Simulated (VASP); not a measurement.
TaSe2: single point with PBE+D3(BJ)

The system is TaSe2, a slab with vacuum.

```
Ta Se
1.0
     3.43649    0.00000    0.00000
    -1.71825    2.97609    0.00000
     0.00000    0.00000   24.22137
Ta Se
1 2
Direct
  0.00000 0.00000 0.25516
  0.33333 0.66667 0.32454
  0.33333 0.66667 0.18579
```

```yaml
Program: VASP 6.6.1
Task: single point
Functional: PBE
Dispersion: D3(BJ)
Potentials_or_basis: VASP PAW PBE potentials, release 64 (Ta_pv, Se)
Cutoff: 400 eV
k_mesh: 12 × 12 × 1
Occupations: gaussian, width 0.1 eV
Spin: no spin polarisation
```

```json
{
  "Largest force": "0.033 eV/Å",
  "Band gap on the k mesh": "zero (an odd number of electrons rules out a gap without spin polarisation)",
  "Dispersion energy per atom": "-0.315 eV",
  "Work function of the upper face": "5.36 eV",
  "Work function of the lower face": "5.36 eV"
}
```

Forces on the atoms (eV/Å):
```
Ta   0.000  0.000  0.000
Se   0.000  0.000  0.033
Se   0.000  0.000 -0.033
```

Levels at points of the mesh, in eV from the Fermi level:
| k point | band 9 | band 10 | band 11 | band 12 | band 13 | band 14 |
| --- | --- | --- | --- | --- | --- | --- |
| (0.00, 0.00, 0.00) | -1.63 | -0.81 | -0.81 | 0.64 | 3.26 | 3.26 |
| (0.50, 0.00, 0.00) | -2.47 | -1.58 | -0.86 | -0.37 | 3.21 | 3.54 |

It took 92 s on 1 thread of Intel(R) Xeon(R) Processor (Emerald Rapids) (shared host), peak memory 0.31 GiB.

Caveat: spin-orbit coupling is left out, which moves the levels of the heavy elements; an odd number of electrons without spin polarisation forces a metal; a magnetic or distorted state may lie lower.
